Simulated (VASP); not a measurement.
**Cs3H: single point with PBE**

The system is Cs3H.

```xyz
8
Lattice="8.2559 0.0000 0.0000 0.0000 8.2559 0.0000 0.0000 0.0000 8.2559" Properties=species:S:1:pos:R:3 pbc="T T T"
Cs    2.0640    0.0000    4.1279
Cs    4.1279    6.1919    0.0000
Cs    6.1919    0.0000    4.1279
Cs    4.1279    2.0640    0.0000
Cs    0.0000    4.1279    6.1919
Cs    0.0000    4.1279    2.0640
H     0.0000    0.0000    0.0000
H     4.1279    4.1279    4.1279
```

The cell was generated, and may not be a known phase.

* Program: VASP 6.6.1
* Task: single point
* Functional: PBE
* Potentials or basis: VASP PAW PBE potentials, release 64 (Cs_sv, H)
* Cutoff: 520 eV
* k mesh: 4 × 4 × 4
* Occupations: gaussian, width 0.1 eV
* Spin: no spin polarisation

| Property | Result |
| --- | --- |
| Pressure | 0.2 GPa |
| Band gap on the k mesh | zero (bands 28 and 29 overlap by 0.28 eV) |

Levels at points of the mesh, in eV from the Fermi level:
| k point | band 25 | band 26 | band 27 | band 28 | band 29 | band 30 | band 31 | band 32 |
| --- | --- | --- | --- | --- | --- | --- | --- | --- |
| (0.00, 0.00, 0.00) | -2.19 | -1.49 | -0.21 | 0.24 | 0.24 | 0.59 | 0.59 | 0.59 |
| (0.50, 0.00, 0.00) | -1.71 | -1.71 | -0.47 | -0.47 | 0.76 | 0.76 | 0.78 | 0.78 |
| (0.50, 0.50, 0.00) | -1.56 | -1.56 | -0.55 | -0.47 | 0.34 | 0.34 | 0.81 | 0.89 |
| (0.50, 0.50, 0.50) | -1.48 | -1.48 | 0.16 | 0.16 | 0.16 | 0.16 | 0.16 | 0.16 |

Run time: 2.5 min on 1 thread of Intel(R) Xeon(R) 6975P-C (Granite Rapids) (shared host), peak memory 0.62 GiB.

Caveat: spin-orbit coupling is left out, which moves the levels of the heavy elements.
